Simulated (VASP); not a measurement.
Crystal: Na3AlO3.

```
Na Al O
1.0
     4.78177    0.00000    0.00000
     0.00000    4.78177    0.00000
     0.00000    0.00000    4.78177
Na Al O
3 1 3
Direct
  0.00000 0.50000 0.50000
  0.50000 0.00000 0.50000
  0.50000 0.50000 0.00000
  0.00000 0.00000 0.00000
  0.50000 0.00000 0.00000
  0.00000 0.50000 0.00000
  0.00000 0.00000 0.50000
```

The cell was generated, and may not be a known phase.

* Program: VASP 6.6.1
* Task: relaxation of cell and atoms
* Functional: PBE
* Potentials or basis: VASP PAW PBE potentials, release 64 (Na_pv, Al, O)
* Cutoff: 600 eV
* k mesh: 3 × 3 × 3
* Occupations: gaussian, width 0.15 eV
* Spin: no spin polarisation

At the start: pressure -13.9 GPa; volume 15.62 Å³/atom.

How do energy, volume and symmetry change on relaxing?

Over 4 steps the energy falls by 229.0 meV/atom and the volume is 11.68 Å³/atom (-25.2 %); space group Pm-3m (No. 221, to 0.1 Å) before and after.

The path:
| step | energy change (eV) | largest force (eV/Å) | pressure (GPa) | volume (Å³) |
| --- | --- | --- | --- | --- |
| 1 | 0.0000 | 0.0000 | -13.93 | 109.34 |
| 2 | -1.4356 | 0.0000 | -6.79 | 89.22 |
| 3 | -1.5992 | 0.0000 | -1.18 | 82.95 |
| 4 | -1.6029 | 0.0000 | 0.19 | 81.78 |

Final structure:
```yaml
crystal:
  lattice:
    - [4.34062, 0.00000, 0.00000]
    - [0.00000, 4.34062, 0.00000]
    - [0.00000, 0.00000, 4.34062]
  atoms:
    - { symbol: Na, position: [0.00000, 0.50000, 0.50000] }
    - { symbol: Na, position: [0.50000, 0.00000, 0.50000] }
    - { symbol: Na, position: [0.50000, 0.50000, 0.00000] }
    - { symbol: Al, position: [0.00000, 0.00000, 0.00000] }
    - { symbol: O, position: [0.50000, 0.00000, 0.00000] }
    - { symbol: O, position: [0.00000, 0.50000, 0.00000] }
    - { symbol: O, position: [0.00000, 0.00000, 0.50000] }
```

Caveat: the k points lie up to 0.48 Å⁻¹ apart in the final cell; the volume moved by over 15 % at a fixed basis, so the end points are rough.

Cost: the PBE cell relaxation behind this (7 atoms in its input) took 70 s on one MPI rank of Intel Xeon 8481C. The command was `mpirun -np 1 vasp_std > vasp.out`. The host was shared, so the time is rough.
